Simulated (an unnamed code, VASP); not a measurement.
## KF: VASP beside the unnamed code

INCAR

```
SYSTEM = KF
ALGO = Normal
EDIFF = 1E-6
ENCUT = 520
GGA = PE
ISIF = 2
ISMEAR = 0
LASPH = .True.
LCHARG = .True.
LELF = .True.
LREAL = .False.
LVHAR = .True.
LWAVE = .False.
NBANDS = 15
NELM = 100
PREC = Accurate
SIGMA = 0.05
```

The input KPOINTS:

```
k-points
0
Gamma
  8 8 8
  0 0 0
```

Contents of POSCAR:

```
KF
1.0
    0.1469063856      2.7859432529      2.7859432529
    2.7859432529      0.1469063856      2.7859432529
    2.7859432529      2.7859432529      0.1469063856
K F
1 1
Direct
    0.0000000000      0.0000000000      0.0000000000
    0.5000000000      0.5000000000      0.5000000000
```

Input for the unnamed code:

```yaml
crystal:
  lattice:
    - [0.1469063856, 2.7859432529, 2.7859432529]
    - [2.7859432529, 0.1469063856, 2.7859432529]
    - [2.7859432529, 2.7859432529, 0.1469063856]
  atoms:
    - { symbol: K, position: [0.0, 0.0, 0.0] }
    - { symbol: F, position: [0.5, 0.5, 0.5] }
basis:
  ecutwfc: 520.0
kpoints:
  mp_grid: { grid: [8, 8, 8] }
hamiltonian:
  xc: pbe
scf:
  occupations: { method: gaussian, width: 0.05 }
output:
  forces: true
  stress: true
  eigenvalues: true
```

Alike in both runs: task single point; functional PBE; k mesh 8 × 8 × 8; occupations gaussian, width 0.05 eV; no spin polarisation.

```csv
,VASP,unnamed code
version,VASP 6.6.1,unnamed code
potentials or method,"VASP PAW PBE potentials, release 64 (K_sv, F)","scalar-relativistic, plane waves, PAW"
plane-wave cutoff (eV),520,520
valence electrons in the cell,16,16
```

VASP gave:

| Item | Value |
| --- | --- |
| gap on the k mesh at the Fermi level (eV) | 5.88 |
| least direct gap on the mesh (eV) | 5.88 |
| pressure (GPa) | -0.1 |
| traceless stress, the component that is largest in VASP (GPa) | -0.84 |

Which values does the unnamed code return?

gap on the k mesh at the Fermi level (eV): 5.90; least direct gap on the mesh (eV): 5.90; pressure (GPa): -0.1; traceless stress, the component that is largest in VASP (GPa): -0.85.

Run times:

|  | VASP | unnamed code |
| --- | --- | --- |
| wall time | not given | 1.1 s |
| run on | 1 core | 1 thread |
| processor | Intel Xeon Platinum 8259CL (Skylake/Cascade Lake) | Intel Xeon 6975P-C (Granite Rapids) |
| launch command | `mpirun -np 1 vasp_std > vasp.out` | `dft run input.yaml --threads 1 --pin off --max-ram 2048MiB --backend cpu --events-out ev --progress --plain --runs-dir out` |

Each run was timed once on a shared host, so it is rough. A run may also have computed things that aren't shown. The unnamed code was a development build. These times show the scale of the cost.
